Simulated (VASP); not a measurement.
Write the native input for VASP 6.6.1 that does the following.

| Item | Value |
| --- | --- |
| Task | single point |
| Functional | PBE |
| Potentials or basis | VASP PAW PBE potentials, release 64 (Ti_sv, W_sv) |
| Cutoff | 550 eV |
| k mesh | 6 × 6 × 1 |
| Occupations | gaussian, width 0.1 eV |
| Spin | collinear spin |
| Starting moments | [1.0, 1.0, 1.0, 1.0, 0.0, 0.0, 0.0, 0.0, 0.0, 0.0] μB |
| Dipole correction | no |
| Second try | not_converged |
| Further INCAR settings | ALGO = All; EDIFF = 1e-06; NBANDS = 81 |

The structure of Ti2W3 lies in POSCAR:

```
Ti2W3
1.0
    2.8097224743      0.0000000000      0.0000000000
   -1.4048612372      2.4332910404      0.0000000000
    0.0000000000      0.0000000000     24.3191183930
Ti W
4 6
Direct
    0.3333333333      0.6666666667      0.1508151951
    0.3333333333      0.6666666667      0.3491848049
    0.6666666667      0.3333333333      0.8491848049
    0.6666666667      0.3333333333      0.6508151951
    0.3333333333      0.6666666667      0.7500000000
    0.3333333333      0.6666666667      0.9497111222
    0.3333333333      0.6666666667      0.5502888778
    0.6666666667      0.3333333333      0.0502888778
    0.6666666667      0.3333333333      0.2500000000
    0.6666666667      0.3333333333      0.4497111222
```

These files were run (other wordings do the same):

INCAR

```
SYSTEM = Ti2W3
PREC     = Accurate       ! precision mode
ENCUT    = 550            ! plane-wave cutoff, eV
EDIFF    = 1E-6           ! SCF threshold, eV
ISMEAR   = 0              ! smearing method
SIGMA    = 0.1            ! smearing width, eV
LREAL    = .False.        ! projectors in reciprocal space
LASPH    = .True.         ! aspherical terms in the spheres
NELM     = 300            ! most SCF steps
ALGO     = All            ! electronic algorithm
ISIF     = 2              ! what is computed and relaxed
LWAVE    = .False.        ! write WAVECAR
LCHARG   = .True.         ! write CHGCAR
ISPIN    = 2              ! spin polarisation
MAGMOM   = 1 1 1 1 0 0 0 0 0 0 ! initial moments
LORBIT   = 11             ! projections on sites
LMAXMIX  = 4              ! l up to which the mixer works
GGA      = PE             ! functional
LVHAR    = .True.       
NBANDS   = 81             ! bands
GGA_COMPAT= .False.      
ISEARCH  = 1            
KPAR     = 4
```

KPOINTS

```
Automatic mesh
0
Gamma
  6 6 1
  0 0 0
```

Potentials or basis: VASP PAW PBE potentials, release 64 (Ti_sv, W_sv).

Launch:

```console
$ cat potpaw_PBE.64/Ti_sv/POTCAR potpaw_PBE.64/W_sv/POTCAR > POTCAR
$ mpirun -np 4 vasp_std > vasp.out
```

It gave:

```
Pressure                                              : 0.2 GPa
Largest force                                         : 0.020 eV/Å
Net moment                                            : 1.50 μB per cell
Site moments                                          : Ti +0.22; W +0.07, +0.02 (each value once) μB
Valence electrons inside the program's atomic spheres : Ti 10.32; W 12.02, 11.99 (each value once)
```

Caveat: the k points lie up to 0.43 Å⁻¹ apart; a moment this small can come from the mesh or the smearing.

It took 13 min on 4 MPI ranks on Intel(R) Xeon(R) Platinum 8375C CPU @ 2.90GHz (Ice Lake), with other jobs on the host, peak memory 0.63 GiB a rank.
